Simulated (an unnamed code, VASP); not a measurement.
Si in VASP and in the unnamed code

```
Si
1.0
     3.83227   -0.00004   -0.00012
    -1.91618    3.31837    0.00021
    -0.00016    0.00028    6.34063
Si
4
Direct
  0.33343 0.66679 0.06306
  0.66656 0.33319 0.56307
  0.33321 0.66649 0.43694
  0.66679 0.33353 0.93694
```

Change from the starting cell: all atoms moved at random, sigma 0.05 Å a component, cell strained at random, sigma 0.01; relaxed back.

Alike in both runs: functional r2SCAN; k mesh 12 × 12 × 4; occupations gaussian, width 0.05 eV; no spin polarisation.

The unnamed code relaxed the structure, and its values are those at the end. VASP's run is a single point on that final structure, the one shown.

|  | VASP | unnamed code |
| --- | --- | --- |
| version | VASP 6.6.1 | unnamed code |
| potentials or method | VASP PAW PBE potentials, release 64 (Si) | scalar-relativistic, plane waves, PAW |
| plane-wave cutoff (eV) | 520 | 500 |
| valence electrons in the cell | 16 | 16 |

|  | VASP | unnamed code | unnamed code less VASP |
| --- | --- | --- | --- |
| gap on the k mesh at the Fermi level (eV) | 0.62 | 0.60 | -0.015 |
| least direct gap on the mesh (eV) | 1.38 | 1.36 | -0.014 |
| pressure (GPa) | -0.2 | 0.0 | +0.23 |

VASP's potentials were made for PBE, not for r2SCAN.

Cost of the runs:

- unnamed code: 190 s of wall time on 2 threads of an Intel Xeon Platinum 8259CL (Skylake/Cascade Lake), started by `dft run input.yaml --threads 2 --pin off --max-ram 5120MiB --backend cpu --events-out ev --progress --plain --runs-dir out`.

Each run was timed once on a host shared with other jobs, which can slow it. The unnamed code's time covers its whole relaxation, of 5 steps. The unnamed code was a development build. These times show the scale of the cost.
